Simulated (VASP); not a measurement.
# Ta (Im-3m) in VASP: a series of runs, part 2 of 2

VASP 6.6.1. Earlier steps stand in the parts before.

## 3. Relaxation of cell and atoms, PBEsol

This run uses another cell than the first one, of 17.52 Å³/atom, 0.992 times its volume.

File INCAR:

```
SYSTEM = Ta
PREC = Accurate
ENCUT = 600
EDIFF = 1E-7
ISMEAR = 0
SIGMA = 0.1
LREAL = .False.
LASPH = .True.
NELM = 60
ALGO = Normal
ISIF = 3
LWAVE = .False.
LCHARG = .False.
GGA = PS
IBRION = 2
NSW = 80
EDIFFG = -0.01
```

File KPOINTS:

```
Automatic mesh
0
Gamma
  18 18 18
  0 0 0
```

File POSCAR:

```
Ta
1.0
   -1.6360197026      1.6360197026      1.6360197026
    1.6360197026     -1.6360197026      1.6360197026
    1.6360197026      1.6360197026     -1.6360197026
Ta
1
Direct
    0.0000000000      0.0000000000      0.0000000000
```

Potentials or basis: VASP PAW PBE potentials, release 64 (Ta_pv).

Started as:

```sh
> cat potpaw_PBE.64/Ta_pv/POTCAR > POTCAR
> mpirun -np 1 vasp_std > vasp.out
```

OUTCAR:

```text
SYSTEM = Ta
   PREC = Accurate
   ENCUT = 600
   EDIFF = 1E-7
   ISMEAR = 0
   LREAL = .False.
   LASPH = .True.
   NELM = 60
   ISIF = 3
   GGA = PS
   IBRION = 2
   NSW = 80
   EDIFFG = -0.01

 ion  position               nearest neighbor table
   1  0.000  0.000  0.000-

  LATTYP: Found a body centered cubic cell.
 ALAT       =     3.2720394052

  Lattice vectors:

 A1 = (  -1.6360197026,   1.6360197026,   1.6360197026)
 A2 = (   1.6360197026,  -1.6360197026,   1.6360197026)
 A3 = (   1.6360197026,   1.6360197026,  -1.6360197026)

Analysis of symmetry for initial positions (statically):
=====================================================================
 Subroutine PRICEL returns:
 Original cell was already a primitive cell.

 Routine SETGRP: Setting up the symmetry group for a
 body centered cubic supercell.

 Subroutine GETGRP returns: Found 48 space group operations
[... 9 lines left out ...]

 Routine SETGRP: Setting up the symmetry group for a
 body centered cubic supercell.

 Subroutine GETGRP returns: Found 48 space group operations
[... 11 lines left out ...]
                                     Primitive cell

  volume of cell :      17.5156

  direct lattice vectors                    reciprocal lattice vectors
    -1.636019703  1.636019703  1.636019703     0.000000000  0.305619791  0.305619791
     1.636019703 -1.636019703  1.636019703     0.305619791  0.000000000  0.305619791
     1.636019703  1.636019703 -1.636019703     0.305619791  0.305619791  0.000000000

  length of vectors
     2.833669247  2.833669247  2.833669247     0.432211654  0.432211654  0.432211654

  position of ions in fractional coordinates (direct lattice)
     0.000000000  0.000000000  0.000000000

  ion indices of the primitive-cell ions
   primitive index   ion index
                 1           1

----------------------------------------------------------------------------------------

 KPOINTS: Automatic mesh

Automatic generation of k-mesh.
 Grid dimensions read from file:
 generate k-points for:   18   18   18

 Generating k-lattice:

  Cartesian coordinates                     Fractional coordinates (reciprocal lattice)
     0.000000000  0.016978877  0.016978877     0.055555556  0.000000000  0.000000000
     0.016978877  0.000000000  0.016978877     0.000000000  0.055555556  0.000000000
     0.016978877  0.016978877  0.000000000     0.000000000  0.000000000  0.055555556

  Length of vectors
     0.024011759  0.024011759  0.024011759

  Shift w.r.t. Gamma in fractional coordinates (k-lattice)
     0.000000000  0.000000000  0.000000000

 Subroutine IBZKPT returns following result:
 ===========================================

 Found    195 irreducible k-points:

 Following reciprocal coordinates:
            Coordinates               Weight
  0.000000  0.000000  0.000000      1.000000
  0.055556  0.000000  0.000000     12.000000
  0.111111  0.000000  0.000000     12.000000
  0.166667  0.000000  0.000000     12.000000
  0.222222  0.000000  0.000000     12.000000
  0.277778  0.000000  0.000000     12.000000
[... 16 lines left out ...]
  0.333333  0.111111 -0.000000     48.000000
  0.388889  0.111111  0.000000     48.000000
 [... further k-points ...]
   k-points           NKPTS =    195   k-points in BZ     NKDIM =    195   number of bands    NBANDS=      9
   number of dos      NEDOS =    301   number of ions     NIONS =      1
   total plane-waves  NPLWV =  13824
   dimension x,y,z NGX =    24 NGY =   24 NGZ =   24
   dimension x,y,z NGXF=    48 NGYF=   48 NGZF=   48
   ions per type =               1
   NGX,Y,Z   is equivalent  to a cutoff of  14.08, 14.08, 14.08 a.u.
   NGXF,Y,Z  is equivalent  to a cutoff of  28.16, 28.16, 28.16 a.u.
 SYSTEM =  Ta
   PREC   = accura    normal or accurate (medium, high low for compatibility)
   ISTART =      0    job   : 0-new  1-cont  2-samecut
   ICHARG =      2    charge: 1-file 2-atom 10-const
   ISPIN  =      1    spin polarized calculation?
   LNONCOLLINEAR =      F non collinear calculations
   LSORBIT =      F    spin-orbit coupling
   LASPH  =      T    aspherical Exc in radial PAW
   ENCUT  =  600.0 eV  44.10 Ry    6.64 a.u.   5.66  5.66  5.66*2*pi/ulx,y,z
   NELM   =     60;   NELMIN=  2; NELMDL= -5     # of ELM steps
   EDIFF  = 0.1E-06   stopping-criterion for ELM
   LREAL  =      F    real-space projection
   EDIFFG = -.1E-01   stopping-criterion for IOM
   NSW    =     80    number of steps for IOM
   IBRION =      2    ionic relax: 0-MD 1-quasi-New 2-CG
   NFREE  =      1    steps in history (QN), initial steepest desc. (CG)
   ISIF   =      3    stress and relaxation
   ISYM   =      2    0-nonsym 1-usesym 2-fastsym
   POTIM  = 0.5000    time-step for ionic-motion
   TEBEG  =    0.0;   TEEND  =   0.0 temperature during run
   PSTRESS=    0.0 pullay stress
   NELECT =      11.0000    total number of electrons
   NUPDOWN=      -1.0000    fix difference up-down
   EMIN   =  10.00;   EMAX   =-10.00  energy-range for DOS
   EFERMI =   0.00;   METHOD = LEGACY
   ISMEAR =     0;   SIGMA  =   0.10  broadening in eV -4-tet -1-fermi 0-gaus
   EFERMI_NEDOS =   21; number of points for ismear=-14 and -15
   IALGO  =     38    algorithm
   IMIX   =      4    mixing-type and parameters
     AMIX     =   0.40;   BMIX     =  1.00
     AMIX_MAG =   1.60;   BMIX_MAG =  1.00
  volume/ion in A,a.u.               =      17.52       118.20
  Fermi-wavevector in a.u.,A,eV,Ry     =   1.401944  2.649289 26.741513  1.965446
  Thomas-Fermi vector in A             =   2.524755
   LORBIT       =      0    0 simple, 1 ext, 2 COOP (PROOUT), +10 PAW based schemes
   GGA     = PS    functional components
   LHFCALC =     F    Hartree Fock is set to
   AEXX    =    0.0000 exact exchange contribution
   IVDW    =     0    specifies the selected vdW correction
   LEPSILON=     F    determine dielectric tensor
   LRPA    =     F    only Hartree local field effects (RPA)
 conjugate gradient relaxation of ions
 non-spin polarized calculation
 Gauss-broadening in eV      SIGMA  =   0.10
  energy-cutoff  :      600.00
  volume of cell :       17.52
 maximum number of plane-waves:       603
   NGX = 11   NGY = 11   NGZ = 11

--------------------------------------- Ionic step        1  -------------------------------------------

 number of electron      11.0000001 magnetization

 Free energy of the ion-electron system (eV)
  ---------------------------------------------------
  ext. energy  EPLUGINS =         0.00000000
  ---------------------------------------------------
  free energy    TOTEN  =       -12.55471619 eV

  energy without entropy =      -12.54885293  energy(sigma->0) =      -12.55178456

------------------------ aborting loop because EDIFF is reached ----------------------------------------

  FORCE on cell =-STRESS in cart. coord.  units (eV):
  Direction    XX          YY          ZZ          XY          YZ          ZX
  --------------------------------------------------------------------------------------
  -------------------------------------------------------------------------------------
  Total        0.2017591      0.2017591      0.2017591      0.0000000     -0.0000000      0.0000000
  in kB       18.4551750     18.4551750     18.4551750      0.0000000     -0.0000000      0.0000000
  external PRESSURE =      18.4551750 kB  Pullay stress =       0.0000000 kB
[... 55 lines left out ...]
  energy  without entropy=      -12.5448248972  energy(sigma->0) =      -12.54786563

--------------------------------------- Ionic step        3  -------------------------------------------

 number of electron      11.0000002 magnetization

 Free energy of the ion-electron system (eV)
  ---------------------------------------------------
  ext. energy  EPLUGINS =         0.00000000
  ---------------------------------------------------
  free energy    TOTEN  =       -12.55559077 eV

  energy without entropy =      -12.54963656  energy(sigma->0) =      -12.55261366

 E-fermi :   5.4845     XC(G=0): -12.8262

 val. band max:        5.4843539231   @ k =   0.1667   0.0000   0.0000
 cond. band min:       5.4883009269   @ k =  -0.1667   0.2222   0.0556
 fundamental gap:      0.0039470039
 Fermi energy:         5.4844769086

 k-point     1 :       0.0000    0.0000    0.0000
  band No.  band energies     occupation
      1     -27.4700      2.00000
      2     -27.4700      2.00000
      3     -27.4700      2.00000
      4      -2.5268      2.00000
      5       6.1968      0.00000
      6       6.1968      0.00000
      7       6.1968      0.00000
      8       9.5352      0.00000
      9       9.5352      0.00000
[... 265 lines left out ...]
 k-point    24 :       0.3889    0.1111    0.0000
  band No.  band energies     occupation
      1     -28.6495      2.00000
      2     -27.9095      2.00000
      3     -27.5338      2.00000
      4       1.4084      2.00000
      5       3.9932      2.00000
      6       6.2012      0.00000
      7       9.2923      0.00000
      8      10.6255      0.00000
      9      13.5715      0.00000

 [... further k-points ...]

------------------------ aborting loop because EDIFF is reached ----------------------------------------

  FORCE on cell =-STRESS in cart. coord.  units (eV):
  Direction    XX          YY          ZZ          XY          YZ          ZX
  --------------------------------------------------------------------------------------
  -------------------------------------------------------------------------------------
  Total       -0.0010739     -0.0010739     -0.0010739      0.0000000     -0.0000000     -0.0000000
  in kB       -0.0973686     -0.0973686     -0.0973686      0.0000000     -0.0000000     -0.0000000
  external PRESSURE =      -0.0973686 kB  Pullay stress =       0.0000000 kB
[... 16 lines left out ...]
  FREE ENERGIE OF THE ION-ELECTRON SYSTEM (eV)
  ---------------------------------------------------
  free  energy   TOTEN  =       -12.5555907688 eV

  energy  without entropy=      -12.5496365559  energy(sigma->0) =      -12.55261366

 reached required accuracy - stopping structural energy minimisation
```

CONTCAR:

```text
Ta
   1.00000000000000
    -1.6408146130780006    1.6408146130780006    1.6408146130780006
     1.6408146130780006   -1.6408146130780006    1.6408146130780006
     1.6408146130780006    1.6408146130780006   -1.6408146130780006
  Ta
     1
Direct
     0.0000000000000000    0.0000000000000000    0.0000000000000000

  0.00000000E+00  0.00000000E+00  0.00000000E+00
```

Run time: 20 s. Hardware: 1 thread of Intel Xeon 6975P-C (Granite Rapids), shared host; peak memory 0.17 GiB.

What came out:

```
Free energy                            : -12.5556 eV
Relaxed volume                         : 17.67 Å³/atom
Relaxed cell                           : a = 2.842 Å, b = 2.842 Å, c = 2.842 Å, α = 109.47°, β = 109.47°, γ = 109.47°
Space group after relaxing (to 0.05 Å) : Im-3m (No. 229)
Energy gained by relaxing              : 0.9 meV/atom
Ionic steps                            : 3
Pressure after relaxing                : 0.0 GPa
```

The path:
| step | energy change (eV) | largest force (eV/Å) | pressure (GPa) | volume (Å³) |
| --- | --- | --- | --- | --- |
| 1 | 0.0000 | 0.0000 | 1.85 | 17.52 |
| 2 | 0.0038 | 0.0000 | -4.07 | 18.03 |
| 3 | -0.0009 | 0.0000 | -0.01 | 17.67 |

Final structure:
```xyz
1
Lattice="-1.6408 1.6408 1.6408 1.6408 -1.6408 1.6408 1.6408 1.6408 -1.6408" Properties=species:S:1:pos:R:3 pbc="T T T"
Ta    0.0000    0.0000    0.0000
```

Levels at points of the mesh, in eV from the Fermi level:
| k point | band 2 | band 3 | band 4 | band 5 | band 6 | band 7 | band 8 | band 9 |
| --- | --- | --- | --- | --- | --- | --- | --- | --- |
| (0.00, 0.00, 0.00) | -32.95 | -32.95 | -8.01 | 0.71 | 0.71 | 0.71 | 4.05 | 4.05 |
| (0.50, 0.00, 0.00) | -33.36 | -32.96 | -4.48 | -1.62 | 1.69 | 3.94 | 5.00 | 7.99 |
| (0.50, 0.50, 0.50) | -33.83 | -33.83 | -3.94 | -3.94 | 6.99 | 6.99 | 6.99 | 8.83 |

Caveat: the PAW data sets were made with another functional, which shifts forces and pressure a little; spin-orbit coupling is left out, which moves the levels of the heavy elements.

## 4. Single point, PBEsol

This run uses another cell than the first one, of 17.52 Å³/atom, 0.992 times its volume.

File INCAR:

```
ALGO     = Normal         # electronic algorithm
EDIFF    = 1E-6           # SCF threshold, eV
ENCUT    = 500            # plane-wave cutoff, eV
GGA      = PS             # functional
GGA_COMPAT= False        
ISIF     = 2              # what is computed and relaxed
ISMEAR   = 0              # smearing method
LASPH    = True           # aspherical terms in the spheres
LCHARG   = True           # write CHGCAR
LELF     = True           # ELF
LREAL    = False          # projectors in reciprocal space
LVHAR    = True         
LWAVE    = False          # write WAVECAR
NBANDS   = 12             # bands
NELM     = 120            # most SCF steps
PREC     = Accurate       # precision mode
SIGMA    = 0.1            # smearing width, eV
```

File KPOINTS:

```
k-points
0
Gamma
  8 8 8
```

File POSCAR:

```
Ta
1.0
   -1.6360197046      1.6360197046      1.6360197046
    1.6360197046     -1.6360197046      1.6360197046
    1.6360197046      1.6360197046     -1.6360197046
Ta
1
Direct
    0.0000000000      0.0000000000      0.0000000000
```

Started as:

```sh
> cat potpaw_PBE.64/Ta_pv/POTCAR > POTCAR
> mpirun -np 1 vasp_std > vasp.out
```

Wall time 11 s (1 thread of Intel Xeon 8259CL, shared host); peak memory 0.14 GiB.

It converged, with:

| Property | Result |
| --- | --- |
| Free energy | -12.5835 eV |
| Pressure | 0.1 GPa |

Levels at points of the mesh, in eV from the Fermi level:
| k point | band 3 | band 4 | band 5 | band 6 | band 7 | band 8 |
| --- | --- | --- | --- | --- | --- | --- |
| (0.00, 0.00, 0.00) | -32.88 | -8.02 | 0.75 | 0.75 | 0.75 | 4.11 |
| (0.50, 0.00, 0.00) | -32.89 | -4.50 | -1.61 | 1.76 | 4.01 | 5.08 |
| (0.50, 0.50, 0.50) | -33.78 | -3.96 | -3.96 | 7.10 | 7.10 | 7.10 |

Caveat: the PAW data sets were made with another functional, which shifts forces and pressure a little; spin-orbit coupling is left out, which moves the levels of the heavy elements.

## 5. Summary

```tsv
task	cell	k mesh	cutoff (eV)	gap on the mesh (eV)	pressure (GPa)
single point	a = 2.841 Å, angles 109.5°, 1 atom	18 × 18 × 18	520	none	0.1
relaxation of cell and atoms	relaxed from a = 2.834 Å, angles 109.5°, 1 atom	18 × 18 × 18	600	none	0.0
single point	a = 2.834 Å, angles 109.5°, 1 atom	8 × 8 × 8	500	none	0.1
```

Alike in all rows: level PBEsol; potentials or basis VASP PAW PBE potentials, release 64 (Ta_pv); no spin polarisation; smearing gaussian 0.1 eV.

Caveats: the PAW data sets were made with another functional, which shifts forces and pressure a little; spin-orbit coupling is left out, which moves the levels of the heavy elements.

Absolute energies hang on the potentials; compare differences alone.
